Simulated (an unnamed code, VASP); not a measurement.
# One calculation of B5W2, two programs

```xyz
7
Lattice="1.5055 0.8692 6.9767 -1.5055 0.8692 6.9767 0.0000 -1.7384 6.9767" Properties=species:S:1:pos:R:3 pbc="T T T"
W     0.0000    0.0000   19.4603
W     0.0000    0.0000    1.5698
B     0.0000    0.0000   10.4650
B     0.0000    0.0000   13.9603
B     0.0000    0.0000    6.9697
B     0.0000    0.0000   17.0370
B     0.0000    0.0000    3.8930
```

Alike in both runs: task single point; functional LDA; k mesh 12 × 12 × 12; occupations fermi-dirac, width 0.02 eV; no spin polarisation.

|  | VASP | unnamed code |
| --- | --- | --- |
| version | VASP 6.6.1 | unnamed code |
| potentials or method | VASP PAW LDA potentials, release 64 (W_sv, B) | scalar-relativistic, plane waves, PAW |
| plane-wave cutoff (eV) | 500 | 600 |
| valence electrons in the cell | 43 | 43 |

|  | VASP | unnamed code | unnamed code less VASP |
| --- | --- | --- | --- |
| pressure (GPa) | 16.7 | 15.0 | -1.70 |
| traceless stress, the component that is largest in VASP (GPa) | -2.56 | -2.82 | -0.260 |
| rms of the force components (eV/Å) | 0.530 | 0.521 | -0.0086 |

LDA's correlation is that of Perdew and Zunger in VASP and of Perdew and Wang (1992) in the unnamed code. Atom by atom the forces differ by 0.009 eV/Å (rms over components). The unnamed code's warnings: stress scf threshold loose.

Neither program's run includes spin-orbit coupling.

How long it took:

|  | VASP | unnamed code |
| --- | --- | --- |
| wall time | not given | 18 s |
| run on | 1 core | 4 threads |
| processor | virtual AMD Turin | Intel Xeon at 2.5 GHz (Skylake/Cascade Lake) |
| launch command | `mpirun -np 1 vasp_std > vasp.out` | `dft run input.yaml --threads 4 --pin off --max-ram 14336MiB --backend cpu --events-out ev --progress --plain --runs-dir out` |

Each time is that of a single run on a shared host, so it is rough. A time includes anything else that the run computed. The unnamed code was a development build.
